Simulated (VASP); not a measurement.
# Ca: single point with LDA

The system is Ca.

```xyz
1
Lattice="-2.3520 2.3520 2.1280 2.3520 -2.3520 2.1280 2.3520 2.3520 -2.1280" Properties=species:S:1:pos:R:3 pbc="T T T"
Ca    0.0000    0.0000    0.0000
```

This cell differs from its parent crystal: strain +0.050 along x and y, -0.050 along z.

```yaml
Program: VASP 6.6.1
Task: single point
Functional: LDA
Potentials_or_basis: VASP PAW LDA potentials, release 64 (Ca_sv)
Cutoff: 520 eV
k_mesh: 16 × 16 × 16
Occupations: gaussian, width 0.15 eV
Spin: no spin polarisation
Dipole_correction: no
Further_INCAR_settings: ALGO = Fast; EDIFF = 1e-06; NBANDS = 11
```

```json
{"Pressure": "-2.9 GPa", "Band gap on the k mesh": "zero (bands 5 and 6 overlap by 0.52 eV)"}
```

Stress tensor (GPa, compression positive):
```
-2.98  0.00  0.00
 0.00 -2.98  0.00
 0.00  0.00 -2.78
```

Levels at points of the mesh, in eV from the Fermi level:
```tsv
k point	band 2	band 3	band 4	band 5	band 6	band 7	band 8	band 9
(0.00, 0.00, 0.00)	-23.09	-23.09	-23.09	-3.87	1.74	2.17	2.17	2.66
(0.50, 0.00, 0.00)	-23.19	-23.12	-23.09	-0.81	0.07	1.03	2.86	3.37
(0.50, 0.50, 0.00)	-23.18	-23.12	-23.08	-1.06	-0.23	1.54	2.52	3.04
(0.50, 0.50, 0.50)	-23.16	-23.16	-23.15	0.03	0.17	3.01	3.01	3.60
```

It took 81 s on 1 thread of AMD EPYC 9R45 96-Core Processor (Zen 5), with other jobs on the host, peak memory 0.26 GiB.

Caveat: the cell differs from its parent crystal (strain +0.050 along x and y, -0.050 along z).
